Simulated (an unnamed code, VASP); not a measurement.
**MoSeS in VASP and in the unnamed code**

INCAR

```
PREC = Accurate
ENCUT = 400
EDIFF = 1E-6
ISMEAR = 0
SIGMA = 0.04
LREAL = False
LASPH = True
NELM = 120
ALGO = Normal
ISIF = 2
LWAVE = False
LCHARG = False
LDIPOL = True
IDIPOL = 3
DIPOL = 0.5 0.5 0.619
GGA = PS
IVDW = 13
NBANDS = 20
GGA_COMPAT = False
NELMDL = -8
```

The input KPOINTS:

```
Automatic mesh
0
Gamma
  12 12 1
```

POSCAR

```
MoSeS
1.0
    3.1854233459      0.0000000000      0.0000000000
   -1.5927116730      2.7586575394      0.0000000000
    0.0000000000      0.0000000000     25.1626816510
S Mo Se
1 1 1
Direct
    0.6666666667      0.3333333333      0.5535813129
    0.3333333333      0.6666666667      0.6181821641
    0.6666666667      0.3333333333      0.6858528928
```

Input for the unnamed code:

```yaml
crystal:
  lattice:
    - [3.1854233459, 0.0, 0.0]
    - [-1.592711673, 2.7586575394, 0.0]
    - [0.0, 0.0, 25.162681651]
  atoms:
    - { symbol: S, position: [0.6666666667, 0.3333333333, 0.5535813129] }
    - { symbol: Mo, position: [0.3333333333, 0.6666666667, 0.6181821641] }
    - { symbol: Se, position: [0.6666666667, 0.3333333333, 0.6858528928] }
basis:
  ecutwfc: 420
kpoints:
  mp_grid: { grid: [12, 12, 1] }
hamiltonian:
  xc: pbesol
  dispersion: d4
  pseudopotentials: { kind: paw, paw: { folder: soft_1 } }
scf:
  occupations: { method: gaussian, width: 0.04 }
  n_extra_bands: 7
  max_iter: 160
output:
  forces: true
  eigenvalues: true
efield:
  axis: 3
  dipole_correction: true
```

Alike in both runs: task single point; functional PBEsol; dispersion D4; k mesh 12 × 12 × 1; occupations gaussian, width 0.04 eV; no spin polarisation.

```csv
,VASP,unnamed code
version,VASP 6.6.1,unnamed code
potentials or method,"VASP PAW PBE potentials, release 64 (S, Mo_sv, Se), cutoff 400 eV","scalar-relativistic, plane waves, PAW"
valence electrons in the cell,26,36
```

The unnamed code gave:

| Item | Value |
| --- | --- |
| gap on the k mesh at the Fermi level (eV) | 1.57 |
| least direct gap on the mesh (eV) | 1.83 |
| rms of the force components (eV/Å) | 0.671 |

Problem. Which values does VASP return?

Solution. gap on the k mesh at the Fermi level (eV): 1.57; least direct gap on the mesh (eV): 1.83; rms of the force components (eV/Å): 0.678.

VASP's potentials were made for PBE, not for PBEsol, and the unnamed code warns of the same on its side. Atom by atom the forces differ by 0.022 eV/Å (rms over components). VASP's potentials hold 26 valence electrons a cell and the unnamed code's 36, so a difference there can come from the potentials and not from the codes.

Run times:

|  | VASP | unnamed code |
| --- | --- | --- |
| wall time | not given | 4.1 s |
| run on | 1 core | 4 threads |
| processor | Intel Xeon 6975P-C (Granite Rapids) | Arm Neoverse V2 |
| launch command | `mpirun -np 1 vasp_std > vasp.out` | `dft run input.yaml --threads 4 --pin off --max-ram 10240MiB --backend cpu --events-out ev --progress --plain --runs-dir out` |

Each time is that of a single run on a host shared with other jobs, which can slow it. A run may also have computed things that aren't shown. The unnamed code was a development build. These times show the scale of the cost.
